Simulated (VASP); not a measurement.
Runs of VASP 6.6.1 on Ba2SeS. It takes space group P4/mmm (No. 123, tetragonal). Conventional cell: a = 4.624 Å, b = 4.624 Å, c = 6.541 Å, α = 90.00°, β = 90.00°, γ = 90.00°. Within 4.3 Å of S (site symmetry 4/mmm) lie 6 Ba at 3.27 Å. Within 4.3 Å of Ba (site symmetry 4/mmm) lie 4 Se at 3.27 Å and 2 S at 3.27 Å. Within 4.3 Å of Ba (site symmetry 4/mmm) lie 4 S at 3.27 Å and 2 Se at 3.27 Å. Se (site symmetry 4/mmm) has 6 Ba at 3.27 Å within 4.3 Å. 

```tsv
k mesh	smearing	gap on the mesh (eV)	pressure (GPa)
3 × 3 × 3	gaussian 0.01 eV	(a)	-1.1
4 × 4 × 4	fermi-dirac 0.05 eV	1.90	-1.2
4 × 4 × 4	methfessel-paxton 0.001 eV	1.90	-1.2
4 × 4 × 4	methfessel-paxton 0.2 eV	1.90	-1.2
4 × 4 × 4	methfessel-paxton 0.05 eV	1.90	-1.2
```

Alike in all rows: task single point; level PBEsol; potentials or basis VASP PAW PBE potentials, release 64 (S, Ba_sv, Se); no spin polarisation; cell as given; cutoff (eV) 500.

Problem. Estimate the missing entries.

Solution. (a) 1.89.

Caveats: some runs use coarse meshes; the PAW data sets were made with another functional, which shifts forces and pressure a little; spin-orbit coupling is left out, which moves the levels of the heavy elements.

A k mesh can miss the band edges, and the runs leave out spin-orbit coupling on Ba, Se.

Time and hardware: 5 timed runs behind this (PBEsol single point; inputs of 4 atoms) needed 23 to 54 s of wall time each (median 42 s), on one MPI rank of Intel Xeon 8481C. Launch command: `mpirun -np 1 vasp_std > vasp.out`. The hosts were shared with other jobs, which can slow a run.
